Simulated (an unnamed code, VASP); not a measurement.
**Two plane-wave programs on Ti2GaS3**

```
CELL_PARAMETERS angstrom
3.32561 0.00000 0.00000
-1.66281 2.88006 0.00000
0.00000 0.00000 10.81966
ATOMIC_POSITIONS crystal
Ti 0.00000 0.00000 0.34860
Ti 0.00000 0.00000 0.65140
Ga 0.00000 0.00000 0.00000
S 0.33333 0.66667 0.21120
S 0.33333 0.66667 0.50000
S 0.33333 0.66667 0.78880
```

Alike in both runs: functional PBE; k mesh 12 × 12 × 4; occupations gaussian, width 0.1 eV; no spin polarisation.

The unnamed code relaxed the structure, and its values are those at the end. VASP's run is a single point on that final structure, the one shown.

|  | VASP | unnamed code |
| --- | --- | --- |
| version | VASP 6.6.1 | unnamed code |
| potentials or method | VASP PAW PBE potentials, release 64 (Ti_sv, Ga_d, S) | scalar-relativistic, plane waves, PAW |
| plane-wave cutoff (eV) | 520 | 420 |
| valence electrons in the cell | 55 | 55 |

```tsv
	VASP	unnamed code	unnamed code less VASP
gap on the k mesh at the Fermi level (eV)	none	none	-
pressure (GPa)	0.0	0.0	-0.01
```

A gap of «none» marks a metal or a gap that the smearing closes.

Run times:

- unnamed code: 28 s of wall time on 3 threads of an Intel Xeon at 2.7 GHz, started by `dft run input.yaml --threads 3 --pin off --max-ram 7680MiB --backend cpu --events-out ev --progress --plain --runs-dir out`.

Each time is that of a single run on a host shared with other jobs, which can slow it. The unnamed code's time covers its whole relaxation, of 4 steps. The unnamed code was a development build. These times show the scale of the cost.
